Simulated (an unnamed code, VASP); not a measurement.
## One calculation of Rb, two programs

File INCAR:

```
PREC = Accurate ; ENCUT = 520
EDIFF = 1E-6 ; ISMEAR = -1
SIGMA = 0.1 ; LREAL = False
LASPH = True ; NELM = 80
ALGO = Normal ; ISIF = 2
LWAVE = False ; LCHARG = False
NBANDS = 16
```

The input KPOINTS:

```
Automatic mesh
0
Gamma
  9 9 5
```

Contents of POSCAR:

```
Rb
1.0
    4.8453675387      0.0000000000      0.0000000000
   -2.4226837693      4.1962113792      0.0000000000
    0.0000000000      0.0000000000      7.9897611382
Rb
2
Direct
    0.3333333333      0.6666666667      0.2500000000
    0.6666666667      0.3333333333      0.7500000000
```

Input for the unnamed code:

```yaml
crystal:
  lattice:
    - [4.8453675387, 0.0, 0.0]
    - [-2.4226837693, 4.1962113792, 0.0]
    - [0.0, 0.0, 7.9897611382]
  atoms:
    - { symbol: Rb, position: [0.3333333333, 0.6666666667, 0.25] }
    - { symbol: Rb, position: [0.6666666667, 0.3333333333, 0.75] }
hamiltonian:
  xc: lda
  pseudopotentials:
    kind: paw
    paw:
      Rb: "pseudopotentials/Rb.paw"
basis:
  ecutwfc: 420
  fft_grid_basis: typed
kpoints:
  mp_grid: { grid: [9, 9, 5], shift: [0, 0, 0] }
magnetization:
  spin_polarized: false
scf:
  occupations: { method: fermi_dirac, width: 0.1 }
  lower_state_search: "off"
output:
  stress: true
```

Alike in both runs: task single point; functional LDA; k mesh 9 × 9 × 5; occupations fermi-dirac, width 0.1 eV; no spin polarisation.

|  | VASP | unnamed code |
| --- | --- | --- |
| version | VASP 6.6.1 | unnamed code |
| potentials or method | VASP PAW LDA potentials, release 64 (Rb_sv), cutoff 520 eV | plane waves (420 eV) with PAW, scalar-relativistic |
| valence electrons in the cell | 18 | 18 |

```csv
,VASP,unnamed code,unnamed code less VASP
pressure (GPa),-0.1,-0.1,0.00
```

LDA's correlation is that of Perdew and Zunger in VASP and of Perdew and Wang (1992) in the unnamed code.
